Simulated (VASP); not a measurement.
Write the native input for VASP 6.6.1 that does the following.

```yaml
Task: single point
Functional: PBE
Dispersion: D3(BJ)
Potentials_or_basis: VASP PAW PBE potentials, release 64 (N, Si, Mo_sv)
Cutoff: 520 eV
k_mesh: 15 × 15 × 1
Occupations: gaussian, width 0.04 eV
Spin: no spin polarisation
Dipole_correction: yes
Further_INCAR_settings: ALGO = Normal; EDIFF = 1e-06; NBANDS = 30; NELMDL = -8
```

The structure of Si2MoN4 lies in POSCAR:

```
Si2MoN4
1.0
    2.8939869803      0.0000000000      0.0000000000
   -1.4469934901      2.5062662432      0.0000000000
    0.0000000000      0.0000000000     28.6041771367
N Si Mo
4 2 1
Direct
    0.6666666667      0.3333333333      0.5197975533
    1.0000000000      0.0000000000      0.5981687501
    1.0000000000      0.0000000000      0.6850994322
    0.6666666667      0.3333333333      0.7637751264
    1.0000000000      0.0000000000      0.5374088813
    1.0000000000      0.0000000000      0.7459260568
    0.3333333333      0.6666666667      0.6416344877
```

The input as run:

INCAR

```
SYSTEM = Si2MoN4
PREC = Accurate
ENCUT = 520
EDIFF = 1E-6
ISMEAR = 0
SIGMA = 0.04
LREAL = .FALSE.
LASPH = .TRUE.
NELM = 120
ALGO = Normal
ISIF = 2
LWAVE = .FALSE.
LCHARG = .TRUE.
LDIPOL = .TRUE.
IDIPOL = 3
DIPOL = 0.5 0.5 0.642
GGA = PE
IVDW = 12
LELF = .TRUE.
LVHAR = .TRUE.
LVACPOTAV = .TRUE.
NBANDS = 30
GGA_COMPAT = .FALSE.
NELMDL = -8
```

KPOINTS

```
regular mesh
0
G
  15 15 1
  0 0 0
```

Potentials or basis: VASP PAW PBE potentials, release 64 (N, Si, Mo_sv).

The run is started by

```sh
$ cat potpaw_PBE.64/N/POTCAR potpaw_PBE.64/Si/POTCAR potpaw_PBE.64/Mo_sv/POTCAR > POTCAR
$ mpirun -np 1 vasp_std > vasp.out
```

Results of the run:

```json
{"Largest force": "0.099 eV/Å", "Band gap on the k mesh": "1.79 eV (least direct gap 2.10 eV)", "Dispersion energy per atom": "-0.265 eV"}
```

Run time: 5.1 min on 1 thread of Intel Xeon 8481C (shared host), peak memory 0.44 GiB.
